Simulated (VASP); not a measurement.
# SiO2 (P4_12_12) in VASP: single point with PBEsol

Aim: the single point of SiO2 with PBEsol.

Program: VASP 6.6.1. These are calculated values, not measurements. Logs are shortened: lines on timing, memory, paths and dates and some standing lists are left out, and cuts for length are marked.

### Step 1. The cell of the first run

The structure is tetragonal, space group P4_12_12 (No. 92). The conventional cell has a = 5.029 Å, b = 5.029 Å, c = 7.013 Å, α = 90.00°, β = 90.00°, γ = 90.00°. Within 2.2 Å of Si (site symmetry 2) lie 4 O at 1.62 Å. Within 2.2 Å of O (site symmetry 1) lie 2 Si at 1.62 Å.

### Step 2. Single point, PBEsol

INCAR

```
  PREC = Accurate
  ENCUT = 520
  EDIFF = 1E-7
  ISMEAR = -1
  SIGMA = 0.1
  LREAL = False
  LASPH = True
  NELM = 100
  ALGO = Normal
  ISIF = 2
  LWAVE = False
  LCHARG = False
  GGA = PS
  NBANDS = 44
```

KPOINTS

```
regular mesh
0
Gamma
  6 6 4
```

POSCAR

```
SiO2
1.0
    5.0290956759      0.0000000000      0.0000000000
    0.0000000000      5.0290956759      0.0000000000
    0.0000000000      0.0000000000      7.0132445351
Si O
4 8
Direct
    0.2978301714      0.2978301714      0.0000000000
    0.2021698286      0.7978301714      0.2500000000
    0.7021698286      0.7021698286      0.5000000000
    0.7978301714      0.2021698286      0.7500000000
    0.2397248749      0.1014261771      0.1780651680
    0.3985738229      0.7397248749      0.4280651680
    0.7602751251      0.8985738229      0.6780651680
    0.6014261771      0.2602751251      0.9280651680
    0.7397248749      0.3985738229      0.5719348320
    0.8985738229      0.7602751251      0.3219348320
    0.2602751251      0.6014261771      0.0719348320
    0.1014261771      0.2397248749      0.8219348320
```

Potentials or basis: VASP PAW PBE potentials, release 64 (Si, O).

On the command line:

```bash
cat potpaw_PBE.64/Si/POTCAR potpaw_PBE.64/O/POTCAR > POTCAR
mpirun -np 1 vasp_std > vasp.out
```

OUTCAR:

```text
PREC = Accurate
   ENCUT = 520
   EDIFF = 1E-7
   ISMEAR = -1
   LREAL = False
   LASPH = True
   NELM = 100
   ISIF = 2
   GGA = PS

 ion  position               nearest neighbor table
   1  0.298  0.298  0.000-   5 1.62  12 1.62  11 1.62   8 1.62   2 3.10   4 3.10   2 3.10   4 3.10

   2  0.202  0.798  0.250-   6 1.62  11 1.62  10 1.62   5 1.62   1 3.10   3 3.10   1 3.10   3 3.10

   3  0.702  0.702  0.500-   7 1.62  10 1.62   9 1.62   6 1.62   2 3.10   4 3.10   4 3.10   2 3.10

   4  0.798  0.202  0.750-   8 1.62   9 1.62   7 1.62  12 1.62   1 3.10   3 3.10   3 3.10   1 3.10

   5  0.240  0.101  0.178-   1 1.62   2 1.62
   6  0.399  0.740  0.428-   2 1.62   3 1.62
   7  0.760  0.899  0.678-   3 1.62   4 1.62
   8  0.601  0.260  0.928-   4 1.62   1 1.62
   9  0.740  0.399  0.572-   4 1.62   3 1.62
  10  0.899  0.760  0.322-   3 1.62   2 1.62
  11  0.260  0.601  0.072-   2 1.62   1 1.62
  12  0.101  0.240  0.822-   1 1.62   4 1.62

  LATTYP: Found a simple tetragonal cell.
 ALAT       =     5.0290956759
 C/A-ratio  =     1.3945339256

  Lattice vectors:

 A1 = (   5.0290956759,   0.0000000000,   0.0000000000)
 A2 = (   0.0000000000,   5.0290956759,   0.0000000000)
 A3 = (   0.0000000000,   0.0000000000,   7.0132445351)

Analysis of symmetry for initial positions (statically):
=====================================================================
 Subroutine PRICEL returns:
 Original cell was already a primitive cell.

 Routine SETGRP: Setting up the symmetry group for a
 simple tetragonal supercell.

 Subroutine GETGRP returns: Found  8 space group operations
 (whereof  2 operations were pure point group operations)
 out of a pool of 16 trial point group operations.

The static configuration has the point symmetry C_2 .
 The point group associated with its full space group is D_4 .

Analysis of symmetry for dynamics (positions and initial velocities):
=====================================================================
 Subroutine PRICEL returns:
 Original cell was already a primitive cell.

 Routine SETGRP: Setting up the symmetry group for a
 simple tetragonal supercell.

 Subroutine GETGRP returns: Found  8 space group operations
 (whereof  2 operations were pure point group operations)
 out of a pool of 16 trial point group operations.

The dynamic configuration has the point symmetry C_2 .
 The point group associated with its full space group is D_4 .

 Subroutine INISYM returns: Found  8 space group operations
 (whereof  2 operations are pure point group operations),
 and found     1 'primitive' translations

----------------------------------------------------------------------------------------

                                     Primitive cell

  volume of cell :     177.3776

  direct lattice vectors                    reciprocal lattice vectors
     5.029095676  0.000000000  0.000000000     0.198842906  0.000000000  0.000000000
     0.000000000  5.029095676  0.000000000     0.000000000  0.198842906  0.000000000
     0.000000000  0.000000000  7.013244535     0.000000000  0.000000000  0.142587357

  length of vectors
     5.029095676  5.029095676  7.013244535     0.198842906  0.198842906  0.142587357

  position of ions in fractional coordinates (direct lattice)
     0.297830171  0.297830171  0.000000000
     0.202169829  0.797830171  0.250000000
     0.702169829  0.702169829  0.500000000
     0.797830171  0.202169829  0.750000000
     0.239724875  0.101426177  0.178065168
     0.398573823  0.739724875  0.428065168
     0.760275125  0.898573823  0.678065168
     0.601426177  0.260275125  0.928065168
     0.739724875  0.398573823  0.571934832
     0.898573823  0.760275125  0.321934832
     0.260275125  0.601426177  0.071934832
     0.101426177  0.239724875  0.821934832

  ion indices of the primitive-cell ions
   primitive index   ion index
                 1           1
                 2           2
                 3           3
                 4           4
                 5           5
                 6           6
                 7           7
                 8           8
                 9           9
                10          10
                11          11
                12          12

----------------------------------------------------------------------------------------

 KPOINTS: regular mesh

Automatic generation of k-mesh.
 Grid dimensions read from file:
 generate k-points for:    6    6    4

 Generating k-lattice:

  Cartesian coordinates                     Fractional coordinates (reciprocal lattice)
     0.033140484  0.000000000  0.000000000     0.166666667  0.000000000  0.000000000
     0.000000000  0.033140484  0.000000000     0.000000000  0.166666667  0.000000000
     0.000000000  0.000000000  0.035646839     0.000000000  0.000000000  0.250000000

  Length of vectors
     0.033140484  0.033140484  0.035646839

  Shift w.r.t. Gamma in fractional coordinates (k-lattice)
     0.000000000  0.000000000  0.000000000

 Subroutine IBZKPT returns following result:
 ===========================================

 Found     30 irreducible k-points:

 Following reciprocal coordinates:
            Coordinates               Weight
  0.000000  0.000000  0.000000      1.000000
  0.166667  0.000000  0.000000      4.000000
  0.333333  0.000000  0.000000      4.000000
  0.500000  0.000000  0.000000      2.000000
  0.166667  0.166667  0.000000      4.000000
  0.333333  0.166667  0.000000      8.000000
[... 16 lines left out ...]
  0.333333  0.000000  0.500000      4.000000
  0.500000  0.000000  0.500000      2.000000
 [... further k-points ...]
   k-points           NKPTS =     30   k-points in BZ     NKDIM =     30   number of bands    NBANDS=     44
   number of dos      NEDOS =    301   number of ions     NIONS =     12
   total plane-waves  NPLWV =  86400
   dimension x,y,z NGX =    40 NGY =   40 NGZ =   54
   dimension x,y,z NGXF=    80 NGYF=   80 NGZF=  108
   ions per type =               4   8
   NGX,Y,Z   is equivalent  to a cutoff of  13.22, 13.22, 12.80 a.u.
   NGXF,Y,Z  is equivalent  to a cutoff of  26.45, 26.45, 25.60 a.u.
 SYSTEM =  unknown system
   PREC   = accura    normal or accurate (medium, high low for compatibility)
   ISTART =      0    job   : 0-new  1-cont  2-samecut
   ICHARG =      2    charge: 1-file 2-atom 10-const
   ISPIN  =      1    spin polarized calculation?
   LNONCOLLINEAR =      F non collinear calculations
   LSORBIT =      F    spin-orbit coupling
   LASPH  =      T    aspherical Exc in radial PAW
   ENCUT  =  520.0 eV  38.22 Ry    6.18 a.u.   9.35  9.35 13.04*2*pi/ulx,y,z
   NELM   =    100;   NELMIN=  2; NELMDL= -5     # of ELM steps
   EDIFF  = 0.1E-06   stopping-criterion for ELM
   LREAL  =      F    real-space projection
   EDIFFG = 0.1E-05   stopping-criterion for IOM
   NSW    =      0    number of steps for IOM
   IBRION =     -1    ionic relax: 0-MD 1-quasi-New 2-CG
   NFREE  =      0    steps in history (QN), initial steepest desc. (CG)
   ISIF   =      2    stress and relaxation
   ISYM   =      2    0-nonsym 1-usesym 2-fastsym
   POTIM  = 0.5000    time-step for ionic-motion
   TEBEG  =    0.0;   TEEND  =   0.0 temperature during run
   PSTRESS=    0.0 pullay stress
   NELECT =      64.0000    total number of electrons
   NUPDOWN=      -1.0000    fix difference up-down
   EMIN   =  10.00;   EMAX   =-10.00  energy-range for DOS
   EFERMI =   0.00;   METHOD = LEGACY
   ISMEAR =    -1;   SIGMA  =   0.10  broadening in eV -4-tet -1-fermi 0-gaus
   EFERMI_NEDOS =   21; number of points for ismear=-14 and -15
   IALGO  =     38    algorithm
   IMIX   =      4    mixing-type and parameters
     AMIX     =   0.40;   BMIX     =  1.00
     AMIX_MAG =   1.60;   BMIX_MAG =  1.00
  volume/ion in A,a.u.               =      14.78        99.75
  Fermi-wavevector in a.u.,A,eV,Ry     =   1.165472  2.202423 18.481138  1.358325
  Thomas-Fermi vector in A             =   2.301997
   LORBIT       =      0    0 simple, 1 ext, 2 COOP (PROOUT), +10 PAW based schemes
   GGA     = PS    functional components
   LHFCALC =     F    Hartree Fock is set to
   AEXX    =    0.0000 exact exchange contribution
   IVDW    =     0    specifies the selected vdW correction
   LEPSILON=     F    determine dielectric tensor
   LRPA    =     F    only Hartree local field effects (RPA)
 non-spin polarized calculation
  energy-cutoff  :      520.00
  volume of cell :      177.38
 maximum number of plane-waves:      4823
 NGX is ok and might be reduce to    40

 number of electron      64.0000008 magnetization

 Free energy of the ion-electron system (eV)
  ---------------------------------------------------
  ext. energy  EPLUGINS =         0.00000000
  ---------------------------------------------------
  free energy    TOTEN  =       -98.69462539 eV

  energy without entropy =      -98.69462539  energy(sigma->0) =      -98.69462539

 E-fermi :   2.0757     XC(G=0):  -8.4080

 val. band max:       -0.1522888649   @ k =   0.0000   0.0000   0.0000
 cond. band min:       5.4207877727   @ k =   0.0000   0.0000   0.0000
 fundamental gap:      5.5730766376
 Fermi energy:         2.0756902150

 k-point     1 :       0.0000    0.0000    0.0000
  band No.  band energies     occupation
      1     -19.4832      2.00000
      2     -18.5905      2.00000
      3     -18.5905      2.00000
      4     -17.4274      2.00000
      5     -17.3885      2.00000
      6     -17.3867      2.00000
[... 36 lines left out ...]
     43      10.9463      0.00000
     44      11.0566      0.00000
[... 1040 lines left out ...]
      4     -18.0621      2.00000
      5     -17.4266      2.00000
      6     -17.4266      2.00000
[... 36 lines left out ...]
     43      11.1374      0.00000
     44      11.1380      0.00000

 [... further k-points ...]

------------------------ aborting loop because EDIFF is reached ----------------------------------------

  FORCE on cell =-STRESS in cart. coord.  units (eV):
  Direction    XX          YY          ZZ          XY          YZ          ZX
  --------------------------------------------------------------------------------------
  -------------------------------------------------------------------------------------
  Total        0.5676513      0.5676513      0.5157509      0.0000000      0.0000000     -0.0000000
  in kB        5.1273560      5.1273560      4.6585610      0.0000000      0.0000000     -0.0000000
  external PRESSURE =       4.9710910 kB  Pullay stress =       0.0000000 kB

 VOLUME and BASIS-vectors are now :
 -----------------------------------------------------------------------------
  energy-cutoff  :      520.00
  volume of cell :      177.38
      direct lattice vectors                 reciprocal lattice vectors
     5.029095676  0.000000000  0.000000000     0.198842906  0.000000000  0.000000000
     0.000000000  5.029095676  0.000000000     0.000000000  0.198842906  0.000000000
     0.000000000  0.000000000  7.013244535     0.000000000  0.000000000  0.142587357

 POSITION                                       TOTAL-FORCE (eV/Angst)
 -----------------------------------------------------------------------------------
      1.49782      1.49782      0.00000         0.019644      0.019644      0.000000
      1.01673      4.01236      1.75331        -0.019644      0.019644      0.000000
      3.53128      3.53128      3.50662        -0.019644     -0.019644      0.000000
      4.01236      1.01673      5.25993         0.019644     -0.019644      0.000000
      1.20560      0.51008      1.24881        -0.003647      0.011117      0.013143
      2.00447      3.72015      3.00213        -0.011117     -0.003647      0.013143
      3.82350      4.51901      4.75544         0.003647     -0.011117      0.013143
      3.02463      1.30895      6.50875         0.011117      0.003647      0.013143
      3.72015      2.00447      4.01112        -0.003647     -0.011117     -0.013143
      4.51901      3.82350      2.25781        -0.011117      0.003647     -0.013143
      1.30895      3.02463      0.50450         0.003647      0.011117     -0.013143
      0.51008      1.20560      5.76443         0.011117     -0.003647     -0.013143
 -----------------------------------------------------------------------------------
    total drift:                               -0.000000      0.000000     -0.000000

  FREE ENERGIE OF THE ION-ELECTRON SYSTEM (eV)
  ---------------------------------------------------
  free  energy   TOTEN  =       -98.6946253926 eV

  energy  without entropy=      -98.6946253925  energy(sigma->0) =      -98.69462539
```

Run time: 3.3 min. Hardware: 1 thread of Intel Xeon Platinum 8375C at 2.90GHz (Ice Lake), shared host; peak memory 0.37 GiB.

Results:

| Item | Value |
| --- | --- |
| Free energy | -98.6946 eV |
| Pressure | 0.5 GPa |
| Largest force | 0.028 eV/Å |
| Band gap on the k mesh | 5.57 eV |

Forces in eV/Å, atoms in the order of the input:
```
Si   0.020  0.020  0.000
Si  -0.020  0.020  0.000
Si  -0.020 -0.020  0.000
Si   0.020 -0.020  0.000
O   -0.004  0.011  0.013
O   -0.011 -0.004  0.013
O    0.004 -0.011  0.013
O    0.011  0.004  0.013
O   -0.004 -0.011 -0.013
O   -0.011  0.004 -0.013
O    0.004  0.011 -0.013
O    0.011 -0.004 -0.013
```

Levels at points of the mesh, in eV from the valence-band top:
```tsv
k point	band 28	band 29	band 30	band 31	band 32	band 33	band 34	band 35	band 36	band 37
(0.00, 0.00, 0.00)	-1.20	-0.67	-0.28	-0.28	0.00	5.57	8.65	8.65	8.98	8.98
(0.50, 0.00, 0.00)	-1.02	-0.65	-0.65	-0.48	-0.48	7.57	7.57	9.11	9.11	9.54
(0.50, 0.50, 0.00)	-1.33	-0.59	-0.59	-0.55	-0.55	8.55	8.55	8.65	8.65	9.64
(0.00, 0.00, 0.50)	-0.79	-0.52	-0.52	-0.40	-0.40	6.80	6.80	9.25	9.25	9.37
(0.50, 0.00, 0.50)	-0.99	-0.93	-0.93	-0.17	-0.17	7.82	7.82	8.83	8.83	9.14
(0.50, 0.50, 0.50)	-1.35	-0.64	-0.64	-0.64	-0.64	9.07	9.07	9.07	9.07	9.61
```

Caveat: the PAW data sets were made with another functional, which shifts forces and pressure a little.
